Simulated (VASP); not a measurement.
Wanted: the native input for a VASP 6.6.1 run.

| Item | Value |
| --- | --- |
| Task | single point |
| Functional | PBE |
| Potentials or basis | VASP PAW PBE potentials, release 64 (Zn, Au) |
| Cutoff | 520 eV |
| k mesh | 18 × 18 × 18 |
| Occupations | gaussian, width 0.1 eV |
| Spin | no spin polarisation |
| Dipole correction | no |
| Further INCAR settings | ALGO = Normal; EDIFF = 1e-07; NBANDS = 18 |

The structure of ZnAu lies in POSCAR:

```
ZnAu
1.0
    3.1865341854      0.0000000000      0.0000000000
    0.0000000000      3.1865341854      0.0000000000
    0.0000000000      0.0000000000      3.1865341854
Zn Au
1 1
Direct
    0.5000000000      0.5000000000      0.5000000000
    0.0000000000      0.0000000000      0.0000000000
```

One way to write it, as run:

INCAR

```
PREC = Accurate
ENCUT = 520
EDIFF = 1E-7
ISMEAR = 0
SIGMA = 0.1
LREAL = False
LASPH = True
NELM = 80
ALGO = Normal
ISIF = 2
LWAVE = False
LCHARG = False
GGA = PE
NBANDS = 18
```

KPOINTS

```
regular mesh
0
Gamma
  18 18 18
```

Potentials or basis: VASP PAW PBE potentials, release 64 (Zn, Au).

The run is started by

```console
$ cat potpaw_PBE.64/Zn/POTCAR potpaw_PBE.64/Au/POTCAR > POTCAR
$ mpirun -np 1 vasp_std > vasp.out
```

Results of the run:

```
Pressure               : 0.1 GPa
Band gap on the k mesh : zero (an odd number of electrons rules out a gap without spin polarisation)
```

Caveat: spin-orbit coupling is left out, which moves the levels of the heavy elements.

It took 120 s on 1 thread of Oxide Virtual Turin-like Processor (shared host), peak memory 0.21 GiB.
